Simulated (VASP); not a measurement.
Here is a VASP 6.6.1 calculation.

The input INCAR:

```
PREC = Accurate
ENCUT = 520
EDIFF = 1E-7
ISMEAR = 0
SIGMA = 0.05
LREAL = False
LASPH = True
NELM = 100
ALGO = Normal
ISIF = 2
LWAVE = False
LCHARG = False
GGA = PS
NBANDS = 25
```

KPOINTS

```
regular mesh
0
Gamma
  8 8 4
```

File POSCAR:

```
AcSe
1.0
    4.6192858863      0.0000000000      0.0000000000
    0.0000000000      4.6192858863      0.0000000000
    0.0000000000      0.0000000000      7.8647629376
Ac Se
2 2
Direct
    0.0000000000      0.5000000000      0.0000000000
    0.5000000000      0.0000000000      0.5000000000
    0.0000000000      0.0000000000      0.2500000000
    0.0000000000      0.0000000000      0.7500000000
```

Potentials or basis: VASP PAW PBE potentials, release 64 (Ac, Se).

Launch:

```sh
$ cat potpaw_PBE.64/Ac/POTCAR potpaw_PBE.64/Se/POTCAR > POTCAR
$ mpirun -np 1 vasp_std > vasp.out
```

(1) What does it give for the pressure?

(2) Estimate the band gap on the k mesh.

Results:

(1) -0.4 GPa.

(2) zero (bands 17 and 18 overlap by 1.38 eV).

Caveat: the PAW data sets were made with another functional, which shifts forces and pressure a little; spin-orbit coupling is left out, which moves the levels of the heavy elements.

Cost: the PBEsol single point behind this (4 atoms in its input) took 2 min of wall time on one MPI rank of Intel Xeon Platinum 8488C (Sapphire Rapids). The host was shared with other jobs, which can slow a run.
